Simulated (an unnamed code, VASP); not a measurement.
One calculation of Cu, two programs

File INCAR:

```
  PREC = Accurate
  ENCUT = 520
  EDIFF = 1E-6
  ISMEAR = 0
  SIGMA = 0.15
  LREAL = F
  LASPH = T
  NELM = 100
  ALGO = Fast
  ISIF = 2
  LWAVE = F
  LCHARG = F
  GGA = PS
  NBANDS = 42
```

KPOINTS

```
regular mesh
0
Gamma
  20 20 4
```

The input POSCAR:

```
Cu
1.0
   -1.4427933200     -1.4427933200     -1.3760814500
   -1.4427933200     -1.4427933200      1.3760814500
   -9.3638667012      9.3638667012      0.0000000000
Cu
6
Direct
    0.5000000000      0.5000000000      0.0770250585
    0.0000000000      0.0000000000      0.8474297247
    0.5000000000      0.5000000000      0.3851869250
    0.0000000000      0.0000000000      0.2311059918
    0.5000000000      0.5000000000      0.6933487915
    0.0000000000      0.0000000000      0.5392678582
```

Input for the unnamed code:

```yaml
crystal:
  lattice:
    - [-1.44279332, -1.44279332, -1.37608145]
    - [-1.44279332, -1.44279332, 1.37608145]
    - [-9.3638667012, 9.3638667012, 0.0]
  atoms:
    - { symbol: Cu, position: [0.5, 0.5, 0.0770250585] }
    - { symbol: Cu, position: [0.0, 0.0, 0.8474297247] }
    - { symbol: Cu, position: [0.5, 0.5, 0.385186925] }
    - { symbol: Cu, position: [0.0, 0.0, 0.2311059918] }
    - { symbol: Cu, position: [0.5, 0.5, 0.6933487915] }
    - { symbol: Cu, position: [0.0, 0.0, 0.5392678582] }
basis:
  ecutwfc: 420
kpoints:
  mp_grid: { grid: [20, 20, 4] }
hamiltonian:
  xc: pbesol
scf:
  occupations: { method: gaussian, width: 0.15 }
output:
  forces: true
  stress: true
  eigenvalues: true
```

Alike in both runs: task single point; functional PBEsol; k mesh 20 × 20 × 4; occupations gaussian, width 0.15 eV; no spin polarisation.

```csv
,VASP,unnamed code
version,VASP 6.6.1,unnamed code
potentials or method,"VASP PAW PBE potentials, release 64 (Cu)","scalar-relativistic, plane waves, PAW"
plane-wave cutoff (eV),520,420
valence electrons in the cell,66,114
```

```csv
,VASP,unnamed code,unnamed code less VASP
gap on the k mesh at the Fermi level (eV),none,none,-
pressure (GPa),-3.8,-4.5,-0.75
"traceless stress, the component that is largest in VASP (GPa)",1.94,1.89,-0.055
rms of the force components (eV/Å),0.166,0.160,-0.0062
```

VASP's potentials were made for PBE, not for PBEsol. Atom by atom the forces differ by 0.006 eV/Å (rms over components). A gap of «none» marks a metal or a gap that the smearing closes. VASP's potentials hold 66 valence electrons a cell and the unnamed code's 114, so a difference there can come from the potentials and not from the codes.

Cost of the runs:

|  | unnamed code | VASP |
| --- | --- | --- |
| wall time | 28 s | not given |
| run on | 2 threads | 1 core |
| processor | Intel Xeon Platinum 8559C (Emerald Rapids) | Intel Xeon 8259CL |
| launch command | `dft run input.yaml --threads 2 --pin off --max-ram 5120MiB --backend cpu --events-out ev --progress --plain --runs-dir out` | `mpirun -np 1 vasp_std > vasp.out` |

Each time is that of a single run on a host shared with other jobs, which can slow it. A run may also have computed things that aren't shown. The unnamed code was a development build.
